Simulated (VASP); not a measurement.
# H4CO in VASP: a series of runs

H4CO is run at these levels: r2SCAN+D3(BJ); tasks: single point.

Everything below comes from runs of VASP 6.6.1. Logs are shortened: lines on timing, memory, paths and dates and some standing lists are left out, and cuts for length are marked.

**1. The cell of the first run**

The cell holds a disordered packing, 36 atoms: a = 7.619 Å, b = 7.619 Å, c = 7.619 Å, α = 90.00°, β = 90.00°, γ = 90.00°.

**2. Single point, r2SCAN+D3(BJ)**

POSCAR

```
H4CO
1.0
    7.6185600000      0.0000000000      0.0000000000
    0.0000000000      7.6185600000      0.0000000000
    0.0000000000      0.0000000000      7.6185600000
C O H
6 6 24
Direct
    0.7223149782      0.9371062248      0.1262968330
    0.1017777638      0.1918472782      0.8588762181
    0.8269804267      0.6596390919      0.6808241977
    0.5798996136      0.1615659652      0.5609852781
    0.5246792045      0.4741578461      0.0039508779
    0.2958826865      0.5797946069      0.4837265835
    0.8228982905      0.8413400958      0.2601147723
   -0.0008794313      0.1259686870      0.7108429940
    0.6867964550      0.6915217574      0.5734548261
    0.6617261005      0.1389895203      0.7278015793
    0.5038878738      0.2938219296      0.0690681704
    0.3220687374      0.6423917381      0.6589565482
    0.6284914735      1.0345130838      0.1815434938
    0.8929508989      0.7556021085      0.2055112777
    0.8098774572      1.0011209467      0.0255953881
    0.6214035198      0.8450284568      0.0611007855
    0.0466492356      0.3189972908      0.8736690398
    0.0555485551      0.0254247522      0.6432580435
    0.1042191700      0.0970393355      0.9700127058
    0.2392315608      0.2089633737      0.8153115549
    0.7945070985      0.5362168179      0.7400742398
    0.7069708711      0.7766953335      0.4794606855
    0.9578319262      0.6631699429      0.6166519657
    0.8310888147      0.7701192876      0.7818537886
    0.4324833039      0.1822916667      0.5556299353
    0.7929976268      0.1291976436      0.7193222866
    0.6306178595      0.2821530578      0.4975218414
    0.6085795741      0.0520833333      0.4784368700
    0.3965578797      0.5304020707     -0.0156853789
    0.5503795993      0.2208816364     -0.0240990423
    0.6011372228      0.5466781124      0.0986275622
    0.5693726899      0.4730290239     -0.1343823505
    0.1634692120      0.5277243994      0.4624758485
    0.4422489289      0.6832656040      0.6838825185
    0.2952920237      0.7041488155      0.4144090222
    0.4093161962      0.4982175109      0.4503475722
```

INCAR.step1

```
PREC = Accurate
ENCUT = 580
ISMEAR = -1
SIGMA = 0.02
LREAL = Auto
LASPH = True
NELM = 120
NBANDS = 66
GGA = PE
ALGO = Normal
EDIFF = 1E-5
LWAVE = True
LCHARG = False
GGA_COMPAT = False
```

INCAR.step2

```
PREC = Accurate
ENCUT = 580
EDIFF = 1E-6
ISMEAR = -1
SIGMA = 0.02
LREAL = Auto
LASPH = True
NELM = 120
ALGO = Normal
ISIF = 2
LWAVE = False
LCHARG = False
METAGGA = R2SCAN
LMIXTAU = True
IVDW = 12
VDW_S6 = 1.0
VDW_S8 = 0.78981345
VDW_A1 = 0.49484001
VDW_A2 = 5.73083694
NBANDS = 66
ISTART = 1
GGA_COMPAT = False
```

KPOINTS

```
Automatic mesh
0
Gamma
  1 1 1
```

Potentials or basis: VASP PAW PBE potentials, release 64 (C, O, H).

Started as:

```
$ cat potpaw_PBE.64/C/POTCAR potpaw_PBE.64/O/POTCAR potpaw_PBE.64/H/POTCAR > POTCAR
$ cp INCAR.step1 INCAR
$ mpirun -np 1 vasp_gam > vasp.out
$ cp INCAR.step2 INCAR
$ mpirun -np 1 vasp_gam > vasp.out
```

OUTCAR:

```text
PREC = Accurate
   ENCUT = 580
   EDIFF = 1E-6
   ISMEAR = -1
   LREAL = Auto
   LASPH = True
   NELM = 120
   ISIF = 2
   METAGGA = R2SCAN
   IVDW = 12
   ISTART = 1
 IVDW          = 12

 ion  position               nearest neighbor table
   1  0.722  0.937  0.126-  13 1.11  15 1.13  16 1.15   7 1.47
   2  0.102  0.192  0.859-  17 1.06  20 1.11  19 1.11   8 1.46
   3  0.827  0.660  0.681-  21 1.07  23 1.11  24 1.14   9 1.37
   4  0.580  0.162  0.561-  28 1.07  27 1.11  25 1.13  10 1.43
   5  0.525  0.474  0.004-  29 1.08  31 1.08  32 1.11  11 1.47
   6  0.296  0.580  0.484-  35 1.08  36 1.09  33 1.10  12 1.43
   7  0.823  0.841  0.260-  14 0.94   1 1.47
   8  0.999  0.126  0.711-  18 1.02   2 1.46
   9  0.687  0.692  0.573-  22 0.98   3 1.37
  10  0.662  0.139  0.728-  26 1.00   4 1.43
  11  0.504  0.294  0.069-  30 0.97   5 1.47
  12  0.322  0.642  0.659-  34 0.99   6 1.43
  13  0.628  0.035  0.182-   1 1.11
  14  0.893  0.756  0.206-   7 0.94
  15  0.810  0.001  0.026-   1 1.13
  16  0.621  0.845  0.061-   1 1.15
  17  0.047  0.319  0.874-   2 1.06
  18  0.056  0.025  0.643-   8 1.02
[... 16 lines left out ...]
  35  0.295  0.704  0.414-   6 1.08
  36  0.409  0.498  0.450-   6 1.09

  LATTYP: Found a simple cubic cell.
 ALAT       =     7.6185600000

  Lattice vectors:

 A1 = (   7.6185600000,   0.0000000000,   0.0000000000)
 A2 = (   0.0000000000,   7.6185600000,   0.0000000000)
 A3 = (   0.0000000000,   0.0000000000,   7.6185600000)

Analysis of symmetry for initial positions (statically):
=====================================================================
 Subroutine PRICEL returns:
 Original cell was already a primitive cell.

 Routine SETGRP: Setting up the symmetry group for a
 simple cubic supercell.

 Subroutine GETGRP returns: Found  1 space group operations
 (whereof  1 operations were pure point group operations)
 out of a pool of 48 trial point group operations.

The static configuration has the point symmetry C_1 .

Analysis of symmetry for dynamics (positions and initial velocities):
=====================================================================
 Subroutine PRICEL returns:
 Original cell was already a primitive cell.

 Routine SETGRP: Setting up the symmetry group for a
 simple cubic supercell.

 Subroutine GETGRP returns: Found  1 space group operations
 (whereof  1 operations were pure point group operations)
 out of a pool of 48 trial point group operations.

The dynamic configuration has the point symmetry C_1 .

 Subroutine INISYM returns: Found  1 space group operations
 (whereof  1 operations are pure point group operations),
 and found     1 'primitive' translations

----------------------------------------------------------------------------------------

                                     Primitive cell

  volume of cell :     442.1999

  direct lattice vectors                    reciprocal lattice vectors
     7.618560000  0.000000000  0.000000000     0.131258401  0.000000000  0.000000000
     0.000000000  7.618560000  0.000000000     0.000000000  0.131258401  0.000000000
     0.000000000  0.000000000  7.618560000     0.000000000  0.000000000  0.131258401

  length of vectors
     7.618560000  7.618560000  7.618560000     0.131258401  0.131258401  0.131258401

  position of ions in fractional coordinates (direct lattice)
     0.722314978  0.937106225  0.126296833
     0.101777764  0.191847278  0.858876218
     0.826980427  0.659639092  0.680824198
     0.579899614  0.161565965  0.560985278
     0.524679205  0.474157846  0.003950878
     0.295882687  0.579794607  0.483726584
[... 28 lines left out ...]
     0.295292024  0.704148815  0.414409022
     0.409316196  0.498217511  0.450347572

  ion indices of the primitive-cell ions
   primitive index   ion index
                 1           1
                 2           2
                 3           3
                 4           4
                 5           5
                 6           6
[... 28 lines left out ...]
                35          35
                36          36

----------------------------------------------------------------------------------------

 KPOINTS: Automatic mesh

Automatic generation of k-mesh.
 Grid dimensions read from file:
 generate k-points for:    1    1    1

 Generating k-lattice:

  Cartesian coordinates                     Fractional coordinates (reciprocal lattice)
     0.131258401  0.000000000  0.000000000     1.000000000  0.000000000  0.000000000
     0.000000000  0.131258401  0.000000000     0.000000000  1.000000000  0.000000000
     0.000000000  0.000000000  0.131258401     0.000000000  0.000000000  1.000000000

  Length of vectors
     0.131258401  0.131258401  0.131258401

  Shift w.r.t. Gamma in fractional coordinates (k-lattice)
     0.000000000  0.000000000  0.000000000

 Subroutine IBZKPT returns following result:
 ===========================================

 Found      1 irreducible k-points:

 Following reciprocal coordinates:
            Coordinates               Weight
  0.000000  0.000000  0.000000      1.000000
   k-points           NKPTS =      1   k-points in BZ     NKDIM =      1   number of bands    NBANDS=     66
   number of dos      NEDOS =    301   number of ions     NIONS =     36
   total plane-waves  NPLWV = 216000
   dimension x,y,z NGX =    60 NGY =   60 NGZ =   60
   dimension x,y,z NGXF=   120 NGYF=  120 NGZF=  120
   ions per type =               6   6  24
   NGX,Y,Z   is equivalent  to a cutoff of  13.09, 13.09, 13.09 a.u.
   NGXF,Y,Z  is equivalent  to a cutoff of  26.19, 26.19, 26.19 a.u.
 SYSTEM =  unknown system
   PREC   = accura    normal or accurate (medium, high low for compatibility)
   ISTART =      1    job   : 0-new  1-cont  2-samecut
   ICHARG =      0    charge: 1-file 2-atom 10-const
   ISPIN  =      1    spin polarized calculation?
   LNONCOLLINEAR =      F non collinear calculations
   LSORBIT =      F    spin-orbit coupling
   LASPH  =      T    aspherical Exc in radial PAW
   ENCUT  =  580.0 eV  42.63 Ry    6.53 a.u.  14.96 14.96 14.96*2*pi/ulx,y,z
   NELM   =    120;   NELMIN=  2; NELMDL=  0     # of ELM steps
   EDIFF  = 0.1E-05   stopping-criterion for ELM
   LREAL  =      T    real-space projection
   EDIFFG = 0.1E-04   stopping-criterion for IOM
   NSW    =      0    number of steps for IOM
   IBRION =     -1    ionic relax: 0-MD 1-quasi-New 2-CG
   NFREE  =      0    steps in history (QN), initial steepest desc. (CG)
   ISIF   =      2    stress and relaxation
   ISYM   =      2    0-nonsym 1-usesym 2-fastsym
   POTIM  = 0.5000    time-step for ionic-motion
   TEBEG  =    0.0;   TEEND  =   0.0 temperature during run
   PSTRESS=    0.0 pullay stress
   NELECT =      84.0000    total number of electrons
   NUPDOWN=      -1.0000    fix difference up-down
   EMIN   =  10.00;   EMAX   =-10.00  energy-range for DOS
   EFERMI =   0.00;   METHOD = LEGACY
   ISMEAR =    -1;   SIGMA  =   0.02  broadening in eV -4-tet -1-fermi 0-gaus
   EFERMI_NEDOS =   21; number of points for ismear=-14 and -15
   IALGO  =     38    algorithm
   IMIX   =      4    mixing-type and parameters
     AMIX     =   0.40;   BMIX     =  1.00
     AMIX_MAG =   1.60;   BMIX_MAG =  1.00
  volume/ion in A,a.u.               =      12.28        82.89
  Fermi-wavevector in a.u.,A,eV,Ry     =   0.941084  1.778391 12.049850  0.885639
  Thomas-Fermi vector in A             =   2.068560
   LORBIT       =      0    0 simple, 1 ext, 2 COOP (PROOUT), +10 PAW based schemes
   METAGGA = R2SCAN    functional components
   LHFCALC =     F    Hartree Fock is set to
   AEXX    =    0.0000 exact exchange contribution
   IVDW    =    12    specifies the selected vdW correction
   LEPSILON=     F    determine dielectric tensor
   LRPA    =     F    only Hartree local field effects (RPA)
 non-spin polarized calculation
  energy-cutoff  :      580.00
  volume of cell :      442.20
 maximum number of plane-waves:      6975
 NGX is ok and might be reduce to    60

 number of electron      84.0000002 magnetization

 Free energy of the ion-electron system (eV)
  ---------------------------------------------------
  ext. energy  EPLUGINS =         0.00000000
  ---------------------------------------------------
  free energy    TOTEN  =      -192.96655131 eV

  energy without entropy =     -192.96655131  energy(sigma->0) =     -192.96655131

 E-fermi :  -2.8355     XC(G=0):  -6.0749

 val. band max:       -3.3687115011   @ k =   0.0000   0.0000   0.0000
 cond. band min:       1.4524233084   @ k =   0.0000   0.0000   0.0000
 fundamental gap:      4.8211348094
 Fermi energy:        -2.8355484205

 k-point     1 :       0.0000    0.0000    0.0000
  band No.  band energies     occupation
      1     -24.7074      2.00000
      2     -24.5512      2.00000
      3     -24.4609      2.00000
      4     -23.5245      2.00000
      5     -23.4856      2.00000
      6     -23.3885      2.00000
[... 46 lines left out ...]
     53       5.0292      0.00000
     54       5.0656      0.00000
 [bands above 54 left out]

------------------------ aborting loop because EDIFF is reached ----------------------------------------

 Edisp (eV)   -0.54907

 E8    (eV) :    -0.0851

  FORCE on cell =-STRESS in cart. coord.  units (eV):
  Direction    XX          YY          ZZ          XY          YZ          ZX
  --------------------------------------------------------------------------------------
  -------------------------------------------------------------------------------------
  Total      -6.42199    -4.42212    -2.04214    -0.78711     0.21283    -2.51080
  in kB     -23.26814   -16.02222    -7.39909    -2.85186     0.77113    -9.09713
  external pressure =      -15.56 kB  Pullay stress =        0.00 kB

 VOLUME and BASIS-vectors are now :
 -----------------------------------------------------------------------------
  energy-cutoff  :      580.00
  volume of cell :      442.20
      direct lattice vectors                 reciprocal lattice vectors
     7.618560000  0.000000000  0.000000000     0.131258401  0.000000000  0.000000000
     0.000000000  7.618560000  0.000000000     0.000000000  0.131258401  0.000000000
     0.000000000  0.000000000  7.618560000     0.000000000  0.000000000  0.131258401

 POSITION                                       TOTAL-FORCE (eV/Angst)
 -----------------------------------------------------------------------------------
      5.50300      7.13940      0.96220        -1.112456     -0.921761     -0.909079
      0.77540      1.46160      6.54340         1.179795     -1.482608     -1.361908
      6.30040      5.02550      5.18690         1.285998      1.947596      1.327766
      4.41800      1.23090      4.27390        -0.044271      1.386940     -0.286761
      3.99730      3.61240      0.03010        -0.662028     -1.422722     -0.672302
      2.25420      4.41720      3.68530         1.040526      1.688474      0.439449
[... 28 lines left out ...]
      2.24970      5.36460      3.15720         0.267861     -0.074882     -1.318655
      3.11840      3.79570      3.43100        -0.577972     -0.214070     -0.545044
 -----------------------------------------------------------------------------------
    total drift:                               -0.000016     -0.003061     -0.005094

  FREE ENERGIE OF THE ION-ELECTRON SYSTEM (eV)
  ---------------------------------------------------
  free  energy   TOTEN  =      -193.5156179115 eV

  energy  without entropy=     -193.5156179115  energy(sigma->0) =     -193.51561791
```

Run time: 3.7 min. Hardware: 1 thread of Intel Xeon (Emerald Rapids), shared host; peak memory 0.54 GiB.

Results:

```
Free energy                : -193.5156 eV
Pressure                   : -1.6 GPa
Largest force              : 2.738 eV/Å
Band gap on the k mesh     : 4.82 eV
Dispersion energy per atom : -0.015 eV
```

Forces in eV/Å, atoms in the order of the input:
```
C   -1.112 -0.922 -0.909
C    1.180 -1.483 -1.362
C    1.286  1.948  1.328
C   -0.044  1.387 -0.287
C   -0.662 -1.423 -0.672
C    1.041  1.688  0.439
O   -1.527  1.960  0.256
O    0.992 -1.685 -1.050
O   -1.955  0.405 -1.873
O   -0.930  0.027  0.630
O    0.192  0.775 -0.454
O   -0.719 -0.278  1.716
H    1.206 -0.227  0.428
H    0.607 -0.872 -0.743
H   -0.711 -0.534  0.800
H    1.471  0.643  0.255
H   -0.334  0.708  0.985
H   -0.639  1.635  1.458
H   -0.405  0.794 -0.285
H   -0.341  0.004  0.213
H    0.633 -0.564  0.534
H    0.428 -0.389  0.297
H   -0.425 -0.391  0.029
H    0.225 -1.111 -0.278
H    1.095 -0.424  0.995
H   -0.729  0.123 -0.391
H    0.024 -0.317 -0.025
H    0.119 -0.683 -0.631
H   -0.646  0.376  0.545
H    0.057 -0.097 -0.194
H    0.385  0.294 -0.083
H    0.629 -0.045  0.748
H    0.427 -0.562  0.570
H   -0.507 -0.467 -1.125
H    0.268 -0.075 -1.319
H   -0.578 -0.214 -0.545
```

Levels at points of the mesh, in eV from the valence-band top:
```
           k point  band 39  band 40  band 41  band 42  band 43  band 44  band 45  band 46
(0.00, 0.00, 0.00)    -0.42    -0.33    -0.24     0.00     4.82     5.96     6.54     6.73
```

Caveat: the k points lie up to 0.82 Å⁻¹ apart; the atoms stand as in a frame of molecular dynamics; the PAW data sets were made with another functional, which shifts forces and pressure a little.

**3. Single point, r2SCAN+D3(BJ)**

POSCAR

```
H4CO
1.0
    7.6185600000      0.0000000000      0.0000000000
    0.0000000000      7.6185600000      0.0000000000
    0.0000000000      0.0000000000      7.6185600000
C O H
6 6 24
Direct
    0.7194535450      0.9320921539      0.1227659820
    0.0892425865      0.1914403772      0.8545184392
    0.8352759577      0.6657426075      0.6793803553
    0.5861868910      0.1597414735      0.5646473874
    0.5241541709      0.4597325479     -0.0067466818
    0.3043488533      0.5802277596      0.4833853117
    0.8188292801      0.8467348160      0.2553763441
   -0.0061953965      0.1303920951      0.7096354167
    0.6758495044      0.6885946951      0.5788889239
    0.6548219086      0.1333979125      0.7255570607
    0.5126165575      0.2942419565      0.0719952327
    0.3219506048      0.6366032426      0.6664120254
    0.6423392347      1.0213347404      0.2015078965
    0.8884487357      0.7558908770      0.2064825899
    0.8130539105      1.0112672211      0.0313051285
    0.6514616935      0.8444640457      0.0457304267
    0.0291262391      0.3235257056      0.9070217994
    0.0834672169      0.0442865843      0.6567382812
    0.0760379914      0.1051642305      0.9734122984
    0.2189127604      0.2120741977      0.8227539062
    0.8170441658      0.5240622900      0.7257408224
    0.7046475974      0.7657615087      0.4826371388
    0.9553380166      0.6548481603      0.6010059644
    0.8470104587      0.7403236307      0.8007287466
    0.4486149614      0.1674463416      0.5794533350
    0.7744770665      0.1673807124      0.6943700647
    0.6302372102      0.2727812080      0.4825846354
    0.6251837618      0.0441422001      0.4815870716
    0.3962166079      0.5347729755     -0.0109863281
    0.5659730973      0.2104990969     -0.0054340978
    0.6100102907      0.5377525412      0.0683331233
    0.5956768733      0.4540753108     -0.1260211904
    0.1713709677      0.5086788054      0.4804451235
    0.4418420279      0.6981371808      0.6453450521
    0.3297342280      0.6802597866      0.3784835980
    0.3813187794      0.4684743574      0.4460816742
```

INCAR.step1

```
PREC = Accurate ; ENCUT = 580
ISMEAR = -1 ; SIGMA = 0.02
LREAL = Auto ; LASPH = T
NELM = 120 ; NBANDS = 66
GGA = PE ; ALGO = Normal
EDIFF = 1E-5 ; LWAVE = T
LCHARG = F ; GGA_COMPAT = F
```

INCAR.step2

```
PREC = Accurate ; ENCUT = 580
EDIFF = 1E-6 ; ISMEAR = -1
SIGMA = 0.02 ; LREAL = Auto
LASPH = T ; NELM = 120
ALGO = Normal ; ISIF = 2
LWAVE = F ; LCHARG = T
METAGGA = R2SCAN ; LMIXTAU = T
IVDW = 12 ; VDW_S6 = 1.0
VDW_S8 = 0.78981345 ; VDW_A1 = 0.49484001
VDW_A2 = 5.73083694 ; LELF = T
LVHAR = T ; NBANDS = 66
ISTART = 1 ; GGA_COMPAT = F
```

KPOINTS

```
regular mesh
0
Gamma
  1 1 1
```

Potentials or basis: VASP PAW PBE potentials, release 64 (C, O, H).

Started as:

```
$ cat potpaw_PBE.64/C/POTCAR potpaw_PBE.64/O/POTCAR potpaw_PBE.64/H/POTCAR > POTCAR
$ cp INCAR.step1 INCAR
$ mpirun -np 1 vasp_gam > vasp.out
$ cp INCAR.step2 INCAR
$ mpirun -np 1 vasp_gam > vasp.out
```

Wall time 9.4 min (1 thread of Intel Xeon 8481C, shared host); peak memory 0.54 GiB.

The run converged. Its results:

- Free energy: -192.6552 eV
- Pressure: 0.0 GPa
- Largest force: 4.783 eV/Å
- Band gap on the k mesh: 4.83 eV
- Dispersion energy per atom: -0.015 eV

Forces in eV/Å, atoms in the order of the input:
```
C    2.863  2.521  0.373
C   -2.885  1.819  3.354
C   -0.883 -3.368  0.460
C   -0.649 -0.973 -3.569
C   -0.963  0.882  0.346
C   -2.446 -1.252  0.357
O   -0.013 -0.079  0.890
O    2.286 -1.980 -1.614
O    0.715  0.666  0.303
O    1.735  1.147  1.840
O   -0.537 -0.701  0.575
O    2.492  1.374 -2.551
H   -0.606  0.288 -0.548
H    0.488 -0.634 -0.365
H   -1.249 -0.767  1.038
H   -1.586 -1.444 -1.248
H    0.786 -1.596 -1.091
H   -2.231  1.337  0.403
H    0.292  0.107 -0.796
H    2.351  0.453 -0.351
H    0.452  1.161 -0.128
H    0.039  0.213 -0.426
H   -0.146  0.756 -0.057
H   -0.059  0.700 -0.352
H   -1.487 -0.009 -0.406
H    0.616 -0.746  1.533
H    0.008  0.052  0.896
H   -0.726  0.414  0.028
H    0.851 -0.984 -0.413
H    0.041 -0.164 -0.448
H    0.876  1.071  1.384
H   -0.335 -0.134 -1.506
H    0.833  1.489 -0.491
H   -1.555 -1.041  1.402
H   -0.663 -0.180  0.878
H    1.293 -0.400  0.297
```

Stress tensor (GPa, compression positive):
```
 0.46  0.20  3.15
 0.20 -0.83  0.71
 3.15  0.71  0.45
```

Levels at points of the mesh, in eV from the valence-band top:
```tsv
k point	band 40	band 41	band 42	band 43	band 44	band 45
(0.00, 0.00, 0.00)	-0.27	-0.18	0.00	4.83	5.91	6.54
```

Caveat: the k points lie up to 0.82 Å⁻¹ apart; the atoms stand as in a frame of molecular dynamics; the PAW data sets were made with another functional, which shifts forces and pressure a little.
